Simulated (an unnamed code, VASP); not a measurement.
# One calculation of CdInO4, two programs

File INCAR:

```
SYSTEM = CdInO4
ALGO = Normal
EDIFF = 1E-6
ENCUT = 520
GGA = PE
ISIF = 2
ISMEAR = 0
LASPH = .True.
LCHARG = .True.
LELF = .True.
LREAL = .False.
LVHAR = .True.
LWAVE = .False.
NBANDS = 34
NELM = 80
PREC = Accurate
SIGMA = 0.1
```

KPOINTS

```
k-points
0
Gamma
  4 4 4
  0 0 0
```

POSCAR

```
CdInO4
1.0
    4.2710756000      0.0000000000      0.0000000000
    0.0000000000      4.2710756000      0.0000000000
    0.0000000000      0.0000000000      6.7159523700
Cd In O
1 1 4
Direct
    0.5000000000      0.5000000000      0.5000000000
    0.0000000000      0.0000000000      0.0000000000
    0.0000000000      0.0000000000      0.6788081900
    0.5000000000      0.0000000000      0.0000000000
    0.0000000000      0.5000000000      0.0000000000
    0.0000000000      0.0000000000      0.3211918100
```

Input for the unnamed code:

```yaml
crystal:
  lattice:
    - [4.2710756, 0.0, 0.0]
    - [0.0, 4.2710756, 0.0]
    - [0.0, 0.0, 6.71595237]
  atoms:
    - { symbol: Cd, position: [0.5, 0.5, 0.5] }
    - { symbol: In, position: [0.0, 0.0, 0.0] }
    - { symbol: O, position: [0.0, 0.0, 0.67880819] }
    - { symbol: O, position: [0.5, 0.0, 0.0] }
    - { symbol: O, position: [0.0, 0.5, 0.0] }
    - { symbol: O, position: [0.0, 0.0, 0.32119181] }
basis:
  ecutwfc: 420
kpoints:
  mp_grid: { grid: [4, 4, 4] }
hamiltonian:
  xc: pbe
scf:
  occupations: { method: gaussian, width: 0.1 }
  lower_state_search: "off"
output:
  forces: true
  stress: true
  eigenvalues: true
```

Alike in both runs: task single point; functional PBE; k mesh 4 × 4 × 4; occupations gaussian, width 0.1 eV; no spin polarisation.

|  | VASP | unnamed code |
| --- | --- | --- |
| version | VASP 6.6.1 | unnamed code |
| potentials or method | VASP PAW PBE potentials, release 64 (Cd, In_d, O) | scalar-relativistic, plane waves, PAW |
| plane-wave cutoff (eV) | 520 | 420 |
| valence electrons in the cell | 49 | 57 |

The unnamed code gave:

- gap on the k mesh at the Fermi level (eV): none
- pressure (GPa): -8.7
- traceless stress, the component that is largest in VASP (GPa): 2.36
- rms of the force components (eV/Å): 0.287

**Question.** Estimate VASP's values.

**Answer.** gap on the k mesh at the Fermi level (eV): none; pressure (GPa): -8.6; traceless stress, the component that is largest in VASP (GPa): 2.37; rms of the force components (eV/Å): 0.297.

Atom by atom the forces differ by 0.010 eV/Å (rms over components). A gap of «none» marks a metal or a gap that the smearing closes. VASP's potentials hold 49 valence electrons a cell and the unnamed code's 57, so a difference there can come from the potentials and not from the codes.

The k mesh is coarse, so the values compare programs but aren't converged.

How long it took:

- unnamed code: 4 s of wall time on 1 thread of an Arm Neoverse V2, started by `dft run input.yaml --threads 1 --pin off --max-ram 2048MiB --backend cpu --events-out ev --progress --plain --runs-dir out`.

Each time is that of a single run on a shared host, so it is rough. A run may also have computed things that aren't shown. The unnamed code was a development build. These times show the scale of the cost.
